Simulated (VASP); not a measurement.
Here is a VASP 6.6.1 calculation.

Contents of INCAR:

```
ALGO = Normal
EDIFF = 1E-7
EDIFFG = -0.005
ENCUT = 500
GGA = PS
GGA_COMPAT = False
IBRION = 2
ISIF = 3
ISMEAR = -1
LASPH = True
LCHARG = False
LREAL = False
LWAVE = False
NELM = 120
NELMIN = 4
NSW = 60
PREC = Accurate
PSTRESS = 2200.0
SIGMA = 0.05
```

Contents of KPOINTS:

```
k-points
0
Gamma
  16 16 9
```

POSCAR

```
Sb
1.0
    2.6657486346      0.0000000000      0.0000000000
   -1.3328743173      2.3086060376      0.0000000000
    0.0000000000      0.0000000000      4.3185127880
Sb
2
Direct
    0.3333333333      0.6666666667      0.2500000000
    0.6666666667      0.3333333333      0.7500000000
```

Potentials or basis: VASP PAW PBE potentials, release 64 (Sb).

Run with:

```console
$ cat potpaw_PBE.64/Sb/POTCAR > POTCAR
$ mpirun -np 1 vasp_std > vasp.out
```

Q: Estimate the space group after relaxing (to 0.1 Å).

A: P6_3/mmc (No. 194).

Q: Estimate the relaxed cell.

A: a = 2.687 Å, b = 2.687 Å, c = 4.277 Å, α = 90.00°, β = 90.00°, γ = 120.00°.

Step by step:
| step | energy change (eV) | largest force (eV/Å) | pressure (GPa) | volume (Å³) |
| --- | --- | --- | --- | --- |
| 1 | 0.0000 | 0.0000 | 225.41 | 26.58 |
| 2 | -2.1251 | 0.0000 | 176.13 | 28.31 |
| 3 | -0.4232 | 0.0000 | 215.78 | 26.88 |
| 4 | 0.4874 | 0.0000 | 236.52 | 26.25 |
| 5 | -0.2655 | 0.0000 | 219.47 | 26.76 |
| 6 | -0.2577 | 0.0000 | 219.66 | 26.75 |
| 7 | -0.2611 | 0.0000 | 219.58 | 26.75 |
| 8 | -0.1620 | 0.0000 | 221.88 | 26.68 |
| 9 | -0.2429 | 0.0000 | 220.00 | 26.74 |

Caveat: the cell is relaxed towards a set pressure, so the run minimises the enthalpy, not the energy; the PAW data sets were made with another functional, which shifts forces and pressure a little.

Cost: the PBEsol cell relaxation behind this (2 atoms in its input) took 2.6 min of wall time on one MPI rank of Intel Xeon 8481C. The host was shared with other jobs.
